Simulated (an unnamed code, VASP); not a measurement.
**PdSeO in VASP and in the unnamed code**

```
CELL_PARAMETERS angstrom
3.37910 0.00000 0.00000
-1.68955 2.92639 0.00000
0.00000 0.00000 29.35268
ATOMIC_POSITIONS crystal
Pd 0.00000 0.00000 0.31164
O 0.33333 0.66667 0.34342
Se 0.66667 0.33333 0.26478
```

Alike in both runs: task single point; functional r2SCAN; k mesh 12 × 12 × 1; no spin polarisation.

|  | VASP | unnamed code |
| --- | --- | --- |
| version | VASP 6.6.1 | unnamed code |
| potentials or method | VASP PAW PBE potentials, release 64 (Pd, O, Se) | plane waves, PAW |
| plane-wave cutoff (eV) | 520 | 500 |
| occupations | gaussian, width 0.01 eV | fixed |
| valence electrons in the cell | 22 | 40 |

```csv
,VASP,unnamed code,unnamed code less VASP
gap on the k mesh at the Fermi level (eV),0.52,0.53,+0.005
rms of the force components (eV/Å),0.014,0.001,-0.0129
```

VASP's potentials were made for PBE, not for r2SCAN. Atom by atom the forces differ by 0.014 eV/Å (rms over components). VASP's potentials hold 22 valence electrons a cell and the unnamed code's 40, so a difference there can come from the potentials and not from the codes.

Run times:

- unnamed code: 26 s of wall time on 2 threads of an Arm Neoverse V1, started by `dft run input.yaml --threads 2 --pin off --max-ram 2764MiB --backend cpu --events-out ev --progress --plain --runs-dir out`.

Each time is that of a single run on a shared host, so it is rough. A run may also have computed things that aren't shown. The unnamed code was a development build. These times show the scale of the cost.
